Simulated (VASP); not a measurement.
The system is AlIn2As3.

```
CELL_PARAMETERS angstrom
-2.01211 2.01211 8.53666
2.01211 -2.01211 8.53666
2.01211 2.01211 -8.53666
ATOMIC_POSITIONS crystal
Al 0.25000 0.75000 0.50000
In 0.58333 0.08333 0.50000
In 0.91667 0.41667 0.50000
As 0.00000 0.00000 0.00000
As 0.66667 0.66667 0.00000
As 0.33333 0.33333 0.00000
```

```yaml
Program: VASP 6.6.1
Task: relaxation of cell and atoms
Functional: PBE
Potentials_or_basis: VASP PAW PBE potentials, release 64 (Al, In_d, As)
Cutoff: 600 eV
k_mesh: 6 × 6 × 6
Occupations: gaussian, width 0.1 eV
Spin: no spin polarisation
```

At the start: pressure 15.1 GPa; volume 23.04 Å³/atom.

Problem. Where does the relaxation end?

Solution. Over 9 steps the energy falls by 220.1 meV/atom and the volume is 27.37 Å³/atom (+18.8 %); space group I-4m2 (No. 119, to 0.1 Å) before and after.

The path:
| step | energy change (eV) | largest force (eV/Å) | pressure (GPa) | volume (Å³) |
| --- | --- | --- | --- | --- |
| 1 | 0.0000 | 1.9419 | 15.14 | 138.25 |
| 2 | -0.8890 | 0.3687 | -4.98 | 186.56 |
| 3 | -1.2277 | 0.6280 | -0.41 | 166.59 |
| 4 | -1.2274 | 0.6454 | -0.23 | 165.99 |
| 5 | -1.2685 | 0.4524 | -0.05 | 165.15 |
| 6 | -1.3136 | 0.2306 | 0.53 | 162.86 |
| 7 | -1.3190 | 0.0696 | -0.35 | 165.52 |
| 8 | -1.3199 | 0.0790 | -0.13 | 164.78 |
| 9 | -1.3208 | 0.0200 | 0.05 | 164.24 |

Final structure:
```yaml
crystal:
  lattice:
    - [-2.13061, 2.13061, 9.04519]
    - [2.13061, -2.13061, 9.04519]
    - [2.13061, 2.13061, -9.04519]
  atoms:
    - { symbol: Al, position: [0.25000, 0.75000, 0.50000] }
    - { symbol: In, position: [0.58764, 0.08764, 0.50000] }
    - { symbol: In, position: [0.91236, 0.41236, 0.50000] }
    - { symbol: As, position: [0.00000, 0.00000, 0.00000] }
    - { symbol: As, position: [0.67607, 0.67607, 0.00000] }
    - { symbol: As, position: [0.32393, 0.32393, 0.00000] }
```

Caveat: the volume moved by over 15 % at a fixed basis, so the end points are rough.

Timing: the PBE cell relaxation behind this (6 atoms in its input) took 28 min on one MPI rank of Intel Xeon 6975P-C (Granite Rapids). The command was `mpirun -np 1 vasp_std > vasp.out`. The host was shared with other jobs, which can slow a run.
